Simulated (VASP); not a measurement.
# Na (Im-3m) in VASP: settings compared, part 3 of 3

VASP 6.6.1.

### Step 5. Single point, PBE, collinear spin

INCAR reads:

```
PREC     = Accurate       # precision mode
ENCUT    = 500            # plane-wave cutoff, eV
EDIFF    = 1E-6           # SCF threshold, eV
ISMEAR   = 0              # smearing method
SIGMA    = 0.1            # smearing width, eV
LREAL    = False          # projectors in reciprocal space
LASPH    = True           # aspherical terms in the spheres
NELM     = 200            # most SCF steps
ALGO     = Normal         # electronic algorithm
ISIF     = 2              # what is computed and relaxed
LWAVE    = False          # write WAVECAR
LCHARG   = False          # write CHGCAR
ISPIN    = 2              # spin polarisation
MAGMOM   = 1              # initial moments
LORBIT   = 11             # projections on sites
GGA      = PE             # functional
NBANDS   = 14             # bands
GGA_COMPAT= False
```

KPOINTS reads:

```
regular mesh
0
Gamma
  8 8 8
```

POSCAR reads:

```
Na
1.0
   -2.1040267987      2.1040267987      2.1040267987
    2.1040267987     -2.1040267987      2.1040267987
    2.1040267987      2.1040267987     -2.1040267987
Na
1
Direct
    0.0000000000      0.0000000000      0.0000000000
```

Potentials or basis: VASP PAW PBE potentials, release 64 (Na_pv).

Command:

```
$ cat potpaw_PBE.64/Na_pv/POTCAR > POTCAR
$ mpirun -np 1 vasp_std > vasp.out
```

OUTCAR:

```text
PREC = Accurate
   ENCUT = 500
   EDIFF = 1E-6
   ISMEAR = 0
   LREAL = False
   LASPH = True
   NELM = 200
   ISIF = 2
   ISPIN = 2
   LORBIT = 11
   GGA = PE

 ion  position               nearest neighbor table
   1  0.000  0.000  0.000-

  LATTYP: Found a body centered cubic cell.
 ALAT       =     4.2080535974

  Lattice vectors:

 A1 = (  -2.1040267987,   2.1040267987,   2.1040267987)
 A2 = (   2.1040267987,  -2.1040267987,   2.1040267987)
[... 1025 lines left out ...]
  --------------------------------------------------------------------------------------
  -------------------------------------------------------------------------------------
  Total       -0.0140854     -0.0140854     -0.0140854     -0.0000000     -0.0000000      0.0000000
  in kB       -0.6057099     -0.6057099     -0.6057099     -0.0000000     -0.0000000      0.0000000
  external PRESSURE =      -0.6057099 kB  Pullay stress =       0.0000000 kB

 VOLUME and BASIS-vectors are now :
 -----------------------------------------------------------------------------
  energy-cutoff  :      500.00
  volume of cell :       37.26
      direct lattice vectors                 reciprocal lattice vectors
    -2.104026799  2.104026799  2.104026799     0.000000000  0.237639559  0.237639559
     2.104026799 -2.104026799  2.104026799     0.237639559  0.000000000  0.237639559
     2.104026799  2.104026799 -2.104026799     0.237639559  0.237639559  0.000000000

 POSITION                                       TOTAL-FORCE (eV/Angst)
 -----------------------------------------------------------------------------------
      0.00000      0.00000      0.00000        -0.000000      0.000000     -0.000000
 -----------------------------------------------------------------------------------
    total drift:                               -0.000000     -0.000000     -0.000000

  FREE ENERGIE OF THE ION-ELECTRON SYSTEM (eV)
  ---------------------------------------------------
  free  energy   TOTEN  =        -1.3029623479 eV

  energy  without entropy=       -1.2992865001  energy(sigma->0) =       -1.30112442

 total charge

# of ion       s       p       d       tot
------------------------------------------
    1        0.098   5.964   0.000   6.061

 magnetization (x)

# of ion       s       p       d       tot
------------------------------------------
    1        0.000   0.000   0.000   0.000
```

OSZICAR:

```text
N       E                     dE             d eps       ncg     rms          rms(c)
DAV:   1     0.458622144268E+02    0.45862E+02   -0.36462E+03  1648   0.446E+02
DAV:   2     0.559325822865E+00   -0.45303E+02   -0.44662E+02  1798   0.174E+02
DAV:   3    -0.930890896952E+00   -0.14902E+01   -0.14886E+01  2076   0.267E+01
DAV:   4    -0.942442707484E+00   -0.11552E-01   -0.11551E-01  1836   0.244E+00
DAV:   5    -0.942572948592E+00   -0.13024E-03   -0.13024E-03  2044   0.261E-01    0.733E+00
DAV:   6    -0.123896294925E+01   -0.29639E+00   -0.22444E-01  2002   0.536E+00    0.290E+00
DAV:   7    -0.130247438380E+01   -0.63511E-01   -0.59336E-02  1888   0.217E+00    0.164E-01
DAV:   8    -0.130286162771E+01   -0.38724E-03   -0.14719E-03  1768   0.158E-01    0.956E-02
DAV:   9    -0.130285932249E+01    0.23052E-05   -0.41806E-04  1708   0.144E-01    0.416E-02
DAV:  10    -0.130296038386E+01   -0.10106E-03   -0.15373E-04  1792   0.946E-02    0.449E-03
DAV:  11    -0.130296222833E+01   -0.18445E-05   -0.58928E-06  1900   0.172E-02    0.168E-03
DAV:  12    -0.130296234785E+01   -0.11952E-06   -0.12794E-06  1792   0.555E-03
   1 F= -.13029623E+01 E0= -.13011244E+01  d E =-.367585E-02  mag=    -0.0001
```

Wall time 19 s (1 thread of Intel Xeon 8481C, shared host); peak memory 0.17 GiB.

Results:

| Property | Result |
| --- | --- |
| Free energy | -1.3030 eV |
| Pressure | -0.1 GPa |
| Net moment | 0.00 μB per cell |
| Valence electrons inside the program's atomic spheres | Na 6.06 |

### Step 6. Single point, PBE

INCAR reads:

```
SYSTEM = Na
ALGO = Normal ; EDIFF = 1E-6
ENCUT = 500 ; GGA = PE
GGA_COMPAT = .False. ; ISIF = 2
ISMEAR = 0 ; ISYM = 0
LASPH = .True. ; LCHARG = .False.
LREAL = .False. ; LWAVE = .False.
NBANDS = 10 ; NELM = 120
PREC = Accurate ; SIGMA = 0.1
```

KPOINTS reads:

```
k-points
0
Gamma
  4 6 4
  0 0 0
```

POSCAR is that of step 5.

Potentials or basis: VASP PAW PBE potentials, release 64 (Na_pv).

Command:

```
$ cat potpaw_PBE.64/Na_pv/POTCAR > POTCAR
$ mpirun -np 1 vasp_std > vasp.out
```

Wall time 8.6 s (1 thread of Intel Xeon 8481C, shared host); peak memory 0.15 GiB.

It converged, with:

- Free energy: -1.2625 eV
- Pressure: 0.0 GPa
- Band gap on the k mesh: zero (an odd number of electrons rules out a gap without spin polarisation)

Levels at points of the mesh, in eV from the Fermi level:
| k point | band 1 | band 2 | band 3 | band 4 | band 5 | band 6 |
| --- | --- | --- | --- | --- | --- | --- |
| (0.00, 0.00, 0.00) | -24.86 | -24.86 | -24.86 | -3.23 | 11.74 | 11.74 |
| (0.50, 0.00, 0.00) | -24.90 | -24.87 | -24.86 | 0.80 | 1.25 | 8.23 |
| (0.00, 0.50, 0.00) | -24.90 | -24.88 | -24.86 | 0.80 | 1.25 | 8.23 |
| (0.50, 0.50, 0.00) | -24.90 | -24.87 | -24.86 | 0.80 | 1.25 | 8.23 |
| (0.00, 0.00, 0.50) | -24.90 | -24.87 | -24.86 | 0.80 | 1.25 | 8.23 |
| (0.50, 0.00, 0.50) | -24.90 | -24.88 | -24.86 | 0.80 | 1.25 | 8.23 |
| (0.00, 0.50, 0.50) | -24.90 | -24.87 | -24.86 | 0.80 | 1.25 | 8.23 |
| (0.50, 0.50, 0.50) | -24.89 | -24.89 | -24.89 | 4.55 | 4.55 | 4.92 |

Caveat: the k points lie up to 0.47 Å⁻¹ apart, too coarse for converged energies and pressures of a metal.

### Step 7. Summary

```tsv
level	spin	fixed moment (μB)	k mesh	cutoff (eV)	gap on the mesh (eV)	pressure (GPa)	moment (μB)
PBE	off	-	9 × 3 × 5	500	none	-0.2	-
PBE	collinear	5.0	6 × 2 × 5, shifted	500	-	3.2	5.00
r2SCAN	off	-	8 × 8 × 8	550	none	0.2	-
PBE	collinear	-	8 × 8 × 8	500	none	-0.1	0.00
PBE	off	-	4 × 6 × 4	500	none	0.0	-
```

Alike in all rows: task single point; potentials or basis VASP PAW PBE potentials, release 64 (Na_pv); cell as given; smearing gaussian 0.1 eV.

Caveats: some runs use coarse meshes; the total moment is fixed, so each spin has its own Fermi level and the state may be an excited one (at least some runs); the PAW data sets were made with another functional, which shifts forces and pressure a little (at least some runs).

Total energies depend on the potentials used, so only differences within one code and one set of settings carry meaning.
